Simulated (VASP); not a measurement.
# AlP in VASP: single point with PBEsol

Aim: the single point of AlP with PBEsol.

Program: VASP 6.6.1. These are calculated values, not measurements. Logs are shortened: lines on timing, memory, paths and dates and some standing lists are left out, and cuts for length are marked.

## (1) The cell of the first run

The cell holds a slab with vacuum, 20 atoms: a = 5.470 Å, b = 6.700 Å, c = 26.620 Å, α = 90.00°, β = 90.00°, γ = 114.09°.

## (2) Single point, PBEsol

INCAR reads:

```
PREC = Accurate
ENCUT = 520
EDIFF = 1E-7
ISMEAR = 0
SIGMA = 0.05
LREAL = Auto
LASPH = True
NELM = 60
ALGO = Fast
ISIF = 2
LWAVE = False
LCHARG = False
LDIPOL = True
IDIPOL = 3
DIPOL = 0.5 0.5 0.500
GGA = PS
NBANDS = 56
```

KPOINTS reads:

```
regular mesh
0
Gamma
  6 5 3
```

POSCAR reads:

```
AlP
1.0
    5.4703454814      0.0000000000      0.0000000000
   -2.7351727407      6.1160321784      0.0000000000
    0.0000000000      0.0000000000     26.6204611390
P Al
10 10
Direct
    0.1000000000      0.7000000000      0.2817381698
    0.8000000000      0.1000000000      0.3276880288
    0.5000000000      0.5000000000      0.3736378878
    0.2000000000      0.9000000000      0.4195877468
    0.9000000000      0.3000000000      0.4655376058
    0.6000000000      0.7000000000      0.5114874647
    0.3000000000      0.1000000000      0.5574373237
    0.0000000000      0.5000000000      0.6033871827
    0.7000000000      0.9000000000      0.6493370417
    0.4000000000      0.3000000000      0.6952869007
    0.7000000000      0.4000000000      0.3047130993
    0.4000000000      0.8000000000      0.3506629583
    0.1000000000      0.2000000000      0.3966128173
    0.8000000000      0.6000000000      0.4425626763
    0.5000000000      0.0000000000      0.4885125353
    0.2000000000      0.4000000000      0.5344623942
    0.9000000000      0.8000000000      0.5804122532
    0.6000000000      0.2000000000      0.6263621122
    0.3000000000      0.6000000000      0.6723119712
    0.0000000000      0.0000000000      0.7182618302
```

Potentials or basis: VASP PAW PBE potentials, release 64 (P, Al).

On the command line:

```sh
cat potpaw_PBE.64/P/POTCAR potpaw_PBE.64/Al/POTCAR > POTCAR
mpirun -np 1 vasp_std > vasp.out
```

OUTCAR:

```text
PREC = Accurate
   ENCUT = 520
   EDIFF = 1E-7
   ISMEAR = 0
   LREAL = Auto
   LASPH = True
   NELM = 60
   ISIF = 2
   GGA = PS

 ion  position               nearest neighbor table
   1  0.100  0.700  0.282-  11 2.37  12 2.37
   2  0.800  0.100  0.328-  11 2.37  12 2.37  13 2.37
   3  0.500  0.500  0.374-  12 2.37  13 2.37  14 2.37  11 2.37
   4  0.200  0.900  0.420-  13 2.37  14 2.37  12 2.37  15 2.37
   5  0.900  0.300  0.466-  16 2.37  15 2.37  14 2.37  13 2.37
   6  0.600  0.700  0.511-  14 2.37  15 2.37  16 2.37  17 2.37
   7  0.300  0.100  0.557-  15 2.37  16 2.37  17 2.37  18 2.37
   8  0.000  0.500  0.603-  17 2.37  18 2.37  16 2.37  19 2.37
   9  0.700  0.900  0.649-  19 2.37  18 2.37  17 2.37  20 2.37
  10  0.400  0.300  0.695-  19 2.37  20 2.37  18 2.37
  11  0.700  0.400  0.305-   2 2.37   1 2.37   3 2.37
  12  0.400  0.800  0.351-   3 2.37   2 2.37   1 2.37   4 2.37
  13  0.100  0.200  0.397-   4 2.37   3 2.37   5 2.37   2 2.37
  14  0.800  0.600  0.443-   6 2.37   4 2.37   5 2.37   3 2.37
  15  0.500  0.000  0.489-   7 2.37   6 2.37   5 2.37   4 2.37
  16  0.200  0.400  0.534-   5 2.37   7 2.37   6 2.37   8 2.37
  17  0.900  0.800  0.580-   8 2.37   7 2.37   9 2.37   6 2.37
  18  0.600  0.200  0.626-   8 2.37   9 2.37  10 2.37   7 2.37
  19  0.300  0.600  0.672-  10 2.37   9 2.37   8 2.37
  20  0.000  0.000  0.718-  10 2.37   9 2.37

  LATTYP: Found a base centered orthorhombic cell.
 ALAT       =     5.4703454814
 B/A-ratio  =     2.2360679775
 C/A-ratio  =     4.8663217396

  Lattice vectors:

 A1 = (   2.7351727407,  -6.1160321784,   0.0000000000)
 A2 = (   2.7351727407,   6.1160321784,   0.0000000000)
 A3 = (   0.0000000000,   0.0000000000,  26.6204611390)

Analysis of symmetry for initial positions (statically):
=====================================================================
 Subroutine PRICEL returns:
 Original cell was already a primitive cell.

 Routine SETGRP: Setting up the symmetry group for a
 base centered orthorhombic supercell.

 Subroutine GETGRP returns: Found  1 space group operations
 (whereof  1 operations were pure point group operations)
 out of a pool of  8 trial point group operations.

The static configuration has the point symmetry C_1 .

Analysis of symmetry for dynamics (positions and initial velocities):
=====================================================================
 Subroutine PRICEL returns:
 Original cell was already a primitive cell.

 Routine SETGRP: Setting up the symmetry group for a
 base centered orthorhombic supercell.

 Subroutine GETGRP returns: Found  1 space group operations
 (whereof  1 operations were pure point group operations)
 out of a pool of  8 trial point group operations.

The dynamic configuration has the point symmetry C_1 .

 Subroutine INISYM returns: Found  1 space group operations
 (whereof  1 operations are pure point group operations),
 and found     1 'primitive' translations

----------------------------------------------------------------------------------------

                                     Primitive cell

  volume of cell :     890.6357

  direct lattice vectors                    reciprocal lattice vectors
     5.470345481  0.000000000  0.000000000     0.182803811  0.081752349  0.000000000
    -2.735172741  6.116032178  0.000000000     0.000000000  0.163504699  0.000000000
     0.000000000  0.000000000 26.620461139     0.000000000  0.000000000  0.037565089

  length of vectors
     5.470345481  6.699777573 26.620461139     0.200251541  0.163504699  0.037565089

  position of ions in fractional coordinates (direct lattice)
     0.100000000  0.700000000  0.281738170
     0.800000000  0.100000000  0.327688029
     0.500000000  0.500000000  0.373637888
     0.200000000  0.900000000  0.419587747
     0.900000000  0.300000000  0.465537606
     0.600000000  0.700000000  0.511487465
[... 12 lines left out ...]
     0.300000000  0.600000000  0.672311971
     0.000000000  0.000000000  0.718261830

  ion indices of the primitive-cell ions
   primitive index   ion index
[... 54 lines left out ...]
|        The reciprocal lattice is base centered orthorhombic,                |
|        whereas your k-lattice is simple monoclinic.                         |
|                                                                             |
|     Results are often still useful ...                                      |
|                                                                             |
 -----------------------------------------------------------------------------

 WARNING: IBZKPT: internal override: KBLOWUP is changed to .FALSE.
      ... skipping the blow-up phase ...

 Subroutine IBZKPT returns following result:
 ===========================================

 Found     46 irreducible k-points:

 Following reciprocal coordinates:
            Coordinates               Weight
  0.000000  0.000000  0.000000      1.000000
  0.166667 -0.000000  0.000000      2.000000
  0.333333  0.000000  0.000000      2.000000
  0.500000  0.000000  0.000000      1.000000
  0.000000  0.200000  0.000000      2.000000
  0.166667  0.200000  0.000000      2.000000
[... 16 lines left out ...]
  0.000000  0.200000  0.333333      2.000000
  0.166667  0.200000  0.333333      2.000000
 [... further k-points ...]
   k-points           NKPTS =     46   k-points in BZ     NKDIM =     46   number of bands    NBANDS=     56
   number of dos      NEDOS =    301   number of ions     NIONS =     20
   total plane-waves  NPLWV = 420000
   dimension x,y,z NGX =    42 NGY =   50 NGZ =  200
   dimension x,y,z NGXF=    84 NGYF=  100 NGZF=  400
   ions per type =              10  10
   NGX,Y,Z   is equivalent  to a cutoff of  12.76, 12.41, 12.49 a.u.
   NGXF,Y,Z  is equivalent  to a cutoff of  25.53, 24.81, 24.98 a.u.
 SYSTEM =  unknown system
   PREC   = accura    normal or accurate (medium, high low for compatibility)
   ISTART =      0    job   : 0-new  1-cont  2-samecut
   ICHARG =      2    charge: 1-file 2-atom 10-const
   ISPIN  =      1    spin polarized calculation?
   LNONCOLLINEAR =      F non collinear calculations
   LSORBIT =      F    spin-orbit coupling
   LASPH  =      T    aspherical Exc in radial PAW
   ENCUT  =  520.0 eV  38.22 Ry    6.18 a.u.  10.17 12.46 49.50*2*pi/ulx,y,z
   NELM   =     60;   NELMIN=  2; NELMDL= -5     # of ELM steps
   EDIFF  = 0.1E-06   stopping-criterion for ELM
   LREAL  =      T    real-space projection
   EDIFFG = 0.1E-05   stopping-criterion for IOM
   NSW    =      0    number of steps for IOM
   IBRION =     -1    ionic relax: 0-MD 1-quasi-New 2-CG
   NFREE  =      0    steps in history (QN), initial steepest desc. (CG)
   ISIF   =      2    stress and relaxation
   ISYM   =      2    0-nonsym 1-usesym 2-fastsym
   POTIM  = 0.5000    time-step for ionic-motion
   TEBEG  =    0.0;   TEEND  =   0.0 temperature during run
   PSTRESS=    0.0 pullay stress
   NELECT =      80.0000    total number of electrons
   NUPDOWN=      -1.0000    fix difference up-down
   EMIN   =  10.00;   EMAX   =-10.00  energy-range for DOS
   EFERMI =   0.00;   METHOD = LEGACY
   ISMEAR =     0;   SIGMA  =   0.05  broadening in eV -4-tet -1-fermi 0-gaus
   EFERMI_NEDOS =   21; number of points for ismear=-14 and -15
   IALGO  =     68    algorithm
   IMIX   =      4    mixing-type and parameters
     AMIX     =   0.40;   BMIX     =  1.00
     AMIX_MAG =   1.60;   BMIX_MAG =  1.00
  volume/ion in A,a.u.               =      44.53       300.52
  Fermi-wavevector in a.u.,A,eV,Ry     =   0.733170  1.385491  7.313656  0.537539
  Thomas-Fermi vector in A             =   1.825813
   LORBIT       =      0    0 simple, 1 ext, 2 COOP (PROOUT), +10 PAW based schemes
   GGA     = PS    functional components
   LHFCALC =     F    Hartree Fock is set to
   AEXX    =    0.0000 exact exchange contribution
   IVDW    =     0    specifies the selected vdW correction
   LEPSILON=     F    determine dielectric tensor
   LRPA    =     F    only Hartree local field effects (RPA)
 non-spin polarized calculation
 RMM-DIIS sequential band-by-band and
 Gauss-broadening in eV      SIGMA  =   0.05
  energy-cutoff  :      520.00
  volume of cell :      890.64
 maximum number of plane-waves:     24033
 NGX is ok and might be reduce to    42

 dipolmoment           0.000000      0.000000      0.061215 electrons x Angstroem

 number of electron      80.0000003 magnetization

 dipolmoment           0.000000      0.000000     -0.122435 electrons x Angstroem

 Free energy of the ion-electron system (eV)
  ---------------------------------------------------
  ext. energy  EPLUGINS =         0.00000000
  ---------------------------------------------------
  free energy    TOTEN  =      -101.26580509 eV

  energy without entropy =     -101.24908677  energy(sigma->0) =     -101.25744593

 E-fermi :  -0.2655     XC(G=0):  -4.9769

 val. band max:       -0.2886917466   @ k =   0.0000  -0.4000   0.3333
 cond. band min:      -0.2562705625   @ k =   0.1667   0.4000   0.0000
 fundamental gap:      0.0324211842
 Fermi energy:        -0.2655366329

 k-point     1 :       0.0000    0.0000    0.0000
  band No.  band energies     occupation
      1     -12.3090      2.00000
      2     -11.7855      2.00000
      3     -11.0983      2.00000
      4     -10.4727      2.00000
      5     -10.2902      2.00000
      6     -10.2702      2.00000
[... 1309 lines left out ...]
     51       2.8342      0.00000
     52       2.9131      0.00000

 [... further k-points ...]

 [bands above 52 left out]

------------------------ aborting loop because EDIFF is reached ----------------------------------------

 vacuum level on the upper side and lower side of the slab       (xc-potential included)        -0.390         0.268

  FORCE on cell =-STRESS in cart. coord.  units (eV):
  Direction    XX          YY          ZZ          XY          YZ          ZX
  --------------------------------------------------------------------------------------
  -------------------------------------------------------------------------------------
  Total       -5.3172538     -5.2555619     -1.4333267      0.3428013     -0.6250861      0.6489932
  in kB       -9.5652843     -9.4543059     -2.5784319      0.6166701     -1.1244763      1.1674832
  external PRESSURE =      -7.1993407 kB  Pullay stress =       0.0000000 kB

 VOLUME and BASIS-vectors are now :
 -----------------------------------------------------------------------------
  energy-cutoff  :      520.00
  volume of cell :      890.64
      direct lattice vectors                 reciprocal lattice vectors
     5.470345481  0.000000000  0.000000000     0.182803811  0.081752349  0.000000000
    -2.735172741  6.116032178  0.000000000     0.000000000  0.163504699  0.000000000
     0.000000000  0.000000000 26.620461139     0.000000000  0.000000000  0.037565089

 POSITION                                       TOTAL-FORCE (eV/Angst)
 -----------------------------------------------------------------------------------
     -1.36759      4.28122      7.50000        -0.660722     -0.032585     -0.253330
      4.10276      0.61160      8.72321        -0.013377     -0.472711     -0.475301
      1.36759      3.05802      9.94641        -0.311993     -0.269407     -0.210585
     -1.36759      5.50443     11.16962        -0.083016     -0.020401      0.221049
      4.10276      1.83481     12.39283        -0.032902      0.033935      0.235682
      1.36759      4.28122     13.61603        -0.110904      0.002322      0.079076
[... 12 lines left out ...]
     -0.00000      3.66962     17.89725         0.403242     -0.587695     -0.473424
      0.00000      0.00000     19.12046         0.910748     -0.044419     -0.604602
 -----------------------------------------------------------------------------------
    total drift:                                0.002175     -0.000145     -0.003454

  FREE ENERGIE OF THE ION-ELECTRON SYSTEM (eV)
  ---------------------------------------------------
  free  energy   TOTEN  =      -101.2658050901 eV

  energy  without entropy=     -101.2490867660  energy(sigma->0) =     -101.25744593

 vacuum level on the upper side and lower side of the slab         4.262         4.933
```

Wall time 2.7 h (1 thread of Oxide Virtual Turin-like, shared host); peak memory 1.7 GiB.

What came out:

| Quantity | Value |
| --- | --- |
| Free energy | -101.2658 eV |
| Largest force | 1.969 eV/Å |
| Band gap on the k mesh | zero (bands 40 and 41 overlap by 0.05 eV) |

Forces in eV/Å, atoms in the order of the input:
```
P   -0.661 -0.033 -0.253
P   -0.013 -0.473 -0.475
P   -0.312 -0.269 -0.211
P   -0.083 -0.020  0.221
P   -0.033  0.034  0.236
P   -0.111  0.002  0.079
P    0.004 -0.023  0.031
P   -0.279  0.195  0.314
P   -0.533  0.056  0.374
P   -0.318  0.369  0.528
Al   1.410  0.707  1.179
Al  -0.284 -0.010 -0.260
Al  -0.163  0.034 -0.228
Al   0.288  0.062 -0.100
Al  -0.104  0.005 -0.128
Al   0.114 -0.051 -0.100
Al   0.177 -0.100 -0.216
Al  -0.414  0.147  0.088
Al   0.403 -0.588 -0.473
Al   0.911 -0.044 -0.605
```

Levels at points of the mesh, in eV from the Fermi level:
```csv
k point,band 38,band 39,band 40,band 41,band 42,band 43
"(0.00, 0.00, 0.00)",-0.70,-0.49,-0.03,0.11,0.28,1.01
"(0.50, 0.00, 0.00)",-0.70,-0.56,-0.15,0.05,0.48,1.05
```

Caveat: the PAW data sets were made with another functional, which shifts forces and pressure a little.

The gap in the log of VASP goes by the Fermi energy; the results here count the filled bands.